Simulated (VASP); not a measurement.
TaN, 2 atoms in the cell. It takes space group Fm-3m (No. 225, cubic). The conventional cell has a = 4.423 Å, b = 4.423 Å, c = 4.423 Å, α = 90.00°, β = 90.00°, γ = 90.00°. Within 2.9 Å of Ta (site symmetry m-3m) lie 6 N at 2.21 Å. Within 2.9 Å of N (site symmetry m-3m) lie 6 Ta at 2.21 Å. 

| Property | Result |
| --- | --- |
| Program | VASP 6.6.1 |
| Task | relaxation of cell and atoms |
| Functional | PBE |
| Dispersion | D3(BJ) |
| Potentials or basis | VASP PAW PBE potentials, release 64 (Ta_pv, N) |
| Cutoff | 600 eV |
| k mesh | 8 × 8 × 8 |
| Occupations | gaussian, width 0.1 eV |
| Spin | no spin polarisation |
| Dipole correction | no |
| Further INCAR settings | ALGO = Normal; EDIFF = 1e-07; IBRION = 2; EDIFFG = -0.05; NSW = 100; ISIF = 3 |

Potentials or basis: VASP PAW PBE potentials, release 64 (Ta_pv, N).

The run is started by

```bash
$ cat potpaw_PBE.64/Ta_pv/POTCAR potpaw_PBE.64/N/POTCAR > POTCAR
$ mpirun -np 1 vasp_std > vasp.out
```

Hardware: 1 thread of Intel Xeon 8481C, on a shared host.

Task: Estimate the wall time of this run.

Result: Wall time 29 s on 1 thread of Intel Xeon 8481C (shared host), peak memory 0.18 GiB. Counts: scf iterations 34, k points 29, ion steps 3.
